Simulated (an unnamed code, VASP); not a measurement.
**Two plane-wave programs on Si2W**

Contents of INCAR:

```
SYSTEM = Si2W
PREC = Accurate
ENCUT = 600
EDIFF = 1E-6
ISMEAR = -1
SIGMA = 0.05
LREAL = .FALSE.
LASPH = .TRUE.
NELM = 100
ALGO = Normal
ISIF = 3
LWAVE = .FALSE.
LCHARG = .FALSE.
GGA = B5
ALDAX = 1.0
AGGAX = 1.0
AGGAC = 1.0
ALDAC = 0.0
IVDW = 13
VDW_S6 = 1.0
VDW_S8 = 2.34076671
VDW_A1 = 0.44488865
VDW_A2 = 4.0933009
IBRION = 2
NSW = 60
EDIFFG = -0.01
```

File KPOINTS:

```
regular mesh
0
G
  12 12 12
  0 0 0
```

File POSCAR:

```
Si2W
1.0
   -1.6069000000      1.6069000000      3.9149500000
    1.6069000000     -1.6069000000      3.9149500000
    1.6069000000      1.6069000000     -3.9149500000
W Si
1 2
Direct
    0.0000000000      0.0000000000      0.0000000000
    0.6653000000      0.6653000000      0.0000000000
    0.3347000000      0.3347000000      0.0000000000
```

The input input.yaml:

```yaml
crystal:
  lattice:
    - [-1.6069, 1.6069, 3.91495]
    - [1.6069, -1.6069, 3.91495]
    - [1.6069, 1.6069, -3.91495]
  atoms:
    - { symbol: W, position: [0.0, 0.0, 0.0] }
    - { symbol: Si, position: [0.6653, 0.6653, 0.0] }
    - { symbol: Si, position: [0.3347, 0.3347, 0.0] }
hamiltonian:
  xc: blyp
  pseudopotentials: { kind: paw }
  dispersion: d4
kpoints:
  mp_grid: { grid: [12, 12, 12] }
scf:
  occupations: { method: fermi_dirac, width: 0.05 }
output:
  forces: true
  stress: true
relax:
  f_tol: 0.01
  max_steps: 40
  cell: { stress_tol: 0.05 }
```

Alike in both runs: task relaxation of cell and atoms; functional BLYP; dispersion D4; k mesh 12 × 12 × 12; occupations fermi-dirac, width 0.05 eV; no spin polarisation.

```csv
,VASP,unnamed code
version,VASP 6.6.1,unnamed code
potentials or method,"VASP PAW PBE potentials, release 64 (W_sv, Si)",unnamed-code PAW
plane-wave cutoff (eV),600,420
valence electrons in the cell,22,22
```

```tsv
	VASP	unnamed code	unnamed code less VASP
relaxed volume (Å³/atom)	13.52	13.45	-0.072
relaxed length of the cell vector where the two differ most in proportion (Å)	4.527	4.519	-0.0079
```

VASP's potentials were made for PBE, not for BLYP.

Neither program's run includes spin-orbit coupling. Noted on the unnamed code's run: the plane-wave basis is chosen anew once the cell has moved, so the energies of steps on either side of that aren't comparable.

Time and hardware:

- unnamed code: 5 s of wall time on 2 threads of an Intel Xeon 6975P-C (Granite Rapids), started by `dft run input.yaml --threads 2 --pin off --max-ram 5632MiB --backend cpu --events-out ev --progress --plain --runs-dir out`.

Each run was timed once on a shared host, so it is rough. The unnamed code's time covers its whole relaxation, of 4 steps. The unnamed code was a development build.
